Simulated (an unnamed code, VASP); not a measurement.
# Two plane-wave programs on Ni

File INCAR:

```
SYSTEM = Ni
  PREC = Accurate
  ENCUT = 520
  EDIFF = 1E-6
  ISMEAR = -1
  SIGMA = 0.1
  LREAL = .FALSE.
  LASPH = .TRUE.
  NELM = 150
  ALGO = Normal
  ISIF = 2
  LWAVE = .FALSE.
  LCHARG = .FALSE.
  ISPIN = 2
  MAGMOM = 1 1
  LORBIT = 11
  LMAXMIX = 4
  NBANDS = 21
```

The input KPOINTS:

```
Automatic mesh
0
G
  15 11 15
  0 0 0
```

File POSCAR:

```
Ni
1.0
   -1.7124962486      1.7124962486      0.0000000000
    0.0000000000      0.0000000000      3.4249924972
    1.7124962486      1.7124962486      0.0000000000
Ni
2
Direct
    0.0000000000      0.0000000000      0.0000000000
    0.5000000000      0.5000000000      0.5000000000
```

Input for the unnamed code:

```yaml
crystal:
  lattice:
    - [-1.7124962486, 1.7124962486, 0.0]
    - [0.0, 0.0, 3.4249924972]
    - [1.7124962486, 1.7124962486, 0.0]
  atoms:
    - { symbol: Ni, position: [0.0, 0.0, 0.0], spin: 1.0 }
    - { symbol: Ni, position: [0.5, 0.5, 0.5], spin: 1.0 }
magnetization:
  spin_polarized: true
kpoints:
  mp_grid: { grid: [15, 11, 15] }
scf:
  occupations: { method: fermi_dirac, width: 0.1 }
hamiltonian:
  xc: lda
  pseudopotentials: { kind: paw }
output:
  forces: true
  stress: true
  eigenvalues: true
```

Alike in both runs: task single point; functional LDA; k mesh 15 × 11 × 15; occupations fermi-dirac, width 0.1 eV; collinear spin.

|  | VASP | unnamed code |
| --- | --- | --- |
| version | VASP 6.6.1 | unnamed code |
| potentials or method | VASP PAW LDA potentials, release 64 (Ni) | PAW with the unnamed code's default frozen-core files, scalar-relativistic |
| plane-wave cutoff (eV) | 520 | 420 |
| valence electrons in the cell | 20 | 36 |

VASP gave:

| Item | Value |
| --- | --- |
| pressure (GPa) | -0.1 |
| net moment per atom (μB) | 0.55 |
| size of the moment on the site where the two differ most (μB) | 0.55 |

Which values does the unnamed code return?

Pressure (GPa): 0.1; net moment per atom (μB): 0.58; size of the moment on the site where the two differ most (μB): 0.60.

LDA's correlation is that of Perdew and Zunger in VASP and of Perdew and Wang (1992) in the unnamed code. Site moments also hang on the region over which each program counts them. VASP's potentials hold 20 valence electrons a cell and the unnamed code's 36, so a difference there can come from the potentials and not from the codes.

How long it took:

- unnamed code: 4.5 s of wall time on 3 threads of an Intel Xeon 6975P-C (Granite Rapids), started by `dft run input.yaml --threads 3 --pin off --max-ram 9216MiB --backend cpu --events-out ev --progress --plain --runs-dir out`.

Each run was timed once on a shared host, so it is rough. A run may also have computed things that aren't shown. The unnamed code was a development build.
